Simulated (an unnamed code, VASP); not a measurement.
## One calculation of ZnCd2S3, two programs

Contents of INCAR:

```
  PREC = Accurate
  ENCUT = 520
  EDIFF = 1E-7
  ISMEAR = 0
  SIGMA = 0.1
  LREAL = F
  LASPH = T
  NELM = 80
  ALGO = Normal
  ISIF = 2
  LWAVE = F
  LCHARG = F
  GGA = PE
  NBANDS = 66
```

The input KPOINTS:

```
Automatic mesh
0
Gamma
  6 6 1
```

POSCAR

```
ZnCd2S3
1.0
    4.0674219000      0.0000000000      0.0000000000
   -2.0337109000      3.5224907000      0.0000000000
    0.0000000000      0.0000000000     20.1248379000
Zn Cd S
2 4 6
Direct
    0.0000000000      0.0000000000      0.9999830000
    0.0000000000      0.0000000000      0.4999830000
    0.3333333000      0.6666667000      0.1638480000
    0.6666667000      0.3333333000      0.6638480000
    0.6666667000      0.3333333000      0.3382290000
    0.3333333000      0.6666667000      0.8382290000
    0.0000000000      0.0000000000      0.1169010000
    0.0000000000      0.0000000000      0.6169010000
    0.3333333000      0.6666667000      0.2905770000
    0.6666667000      0.3333333000      0.7905770000
    0.6666667000      0.3333333000      0.4654620000
    0.3333333000      0.6666667000      0.9654620000
```

Input for the unnamed code:

```yaml
crystal:
  lattice:
    - [4.0674219, 0.0, 0.0]
    - [-2.0337109, 3.5224907, 0.0]
    - [0.0, 0.0, 20.1248379]
  atoms:
    - { symbol: Zn, position: [0.0, 0.0, 0.999983] }
    - { symbol: Zn, position: [0.0, 0.0, 0.499983] }
    - { symbol: Cd, position: [0.3333333, 0.6666667, 0.163848] }
    - { symbol: Cd, position: [0.6666667, 0.3333333, 0.663848] }
    - { symbol: Cd, position: [0.6666667, 0.3333333, 0.338229] }
    - { symbol: Cd, position: [0.3333333, 0.6666667, 0.838229] }
    - { symbol: S, position: [0.0, 0.0, 0.116901] }
    - { symbol: S, position: [0.0, 0.0, 0.616901] }
    - { symbol: S, position: [0.3333333, 0.6666667, 0.290577] }
    - { symbol: S, position: [0.6666667, 0.3333333, 0.790577] }
    - { symbol: S, position: [0.6666667, 0.3333333, 0.465462] }
    - { symbol: S, position: [0.3333333, 0.6666667, 0.965462] }
basis:
  ecutwfc: 420
kpoints:
  mp_grid: { grid: [6, 6, 1] }
hamiltonian:
  xc: pbe
scf:
  occupations: { method: gaussian, width: 0.1 }
  lower_state_search: "off"
output:
  forces: true
  stress: true
  eigenvalues: true
```

Alike in both runs: task single point; functional PBE; k mesh 6 × 6 × 1; occupations gaussian, width 0.1 eV; no spin polarisation.

|  | VASP | unnamed code |
| --- | --- | --- |
| version | VASP 6.6.1 | unnamed code |
| potentials or method | VASP PAW PBE potentials, release 64 (Zn, Cd, S) | scalar-relativistic, plane waves, PAW |
| plane-wave cutoff (eV) | 520 | 420 |
| valence electrons in the cell | 108 | 140 |

```tsv
	VASP	unnamed code	unnamed code less VASP
gap on the k mesh at the Fermi level (eV)	1.18	1.18	-0.001
least direct gap on the mesh (eV)	1.18	1.18	-0.001
pressure (GPa)	0.3	0.0	-0.27
rms of the force components (eV/Å)	0.009	0.003	-0.0061
```

Atom by atom the forces differ by 0.007 eV/Å (rms over components). VASP's potentials hold 108 valence electrons a cell and the unnamed code's 140, so a difference there can come from the potentials and not from the codes.

How long it took:

|  | unnamed code | VASP |
| --- | --- | --- |
| wall time | 6.3 s | not given |
| run on | 4 threads | 1 core |
| processor | Arm Neoverse N1 | Intel Xeon Platinum 8259CL (Skylake/Cascade Lake) |
| launch command | `dft run input.yaml --threads 4 --pin off --max-ram 8192MiB --backend cpu --events-out ev --progress --plain --runs-dir out` | `mpirun -np 1 vasp_std > vasp.out` |

Each time is that of a single run on a host shared with other jobs, which can slow it. A time includes anything else that the run computed. The unnamed code was a development build.
